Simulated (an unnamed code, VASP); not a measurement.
Hf3ZrTe8: VASP beside the unnamed code

```
Zr Hf Te
1.0
     9.94396    0.00000    0.05402
     0.00000    3.96916    0.00000
    -0.42906    0.00000    9.94190
Zr Hf Te
1 3 8
Direct
  0.50000 0.50000 0.50000
  0.74944 0.00000 0.74925
  0.00000 0.50000 0.00000
  0.25056 0.00000 0.25075
  0.79286 0.00000 0.03981
  0.04276 0.50000 0.28980
  0.29019 0.00000 0.54010
  0.54304 0.50000 0.79170
  0.45696 0.50000 0.20830
  0.70981 0.00000 0.45990
  0.95724 0.50000 0.71020
  0.20714 0.00000 0.96019
```

Alike in both runs: functional PBE; k mesh 4 × 10 × 4; occupations gaussian, width 0.1 eV; no spin polarisation.

The unnamed code relaxed the structure, and its values are those at the end. VASP's run is a single point on that final structure, the one shown.

```csv
,VASP,unnamed code
version,VASP 6.6.1,unnamed code
potentials or method,"VASP PAW PBE potentials, release 64 (Zr_sv, Hf_pv, Te), cutoff 520 eV","scalar-relativistic, plane waves, PAW"
valence electrons in the cell,90,218
```

```tsv
	VASP	unnamed code	unnamed code less VASP
gap on the k mesh at the Fermi level (eV)	none	none	-
pressure (GPa)	-0.1	0.0	+0.14
rms of the force components (eV/Å)	0.008	0.002	-0.0058
```

A gap of «none» marks a metal or a gap that the smearing closes. VASP's potentials hold 90 valence electrons a cell and the unnamed code's 218, so a difference there can come from the potentials and not from the codes.

Neither program's run includes spin-orbit coupling.

Run times:

- unnamed code: 8.5 min of wall time on 4 threads of an Intel Xeon at 2.5 GHz (Skylake/Cascade Lake), started by `dft run input.yaml --threads 4 --pin off --max-ram 8192MiB --backend cpu --events-out ev --progress --plain --runs-dir out`.

Each time is that of a single run on a host shared with other jobs, which can slow it. The unnamed code's time covers its whole relaxation, of 5 steps. The unnamed code was a development build.
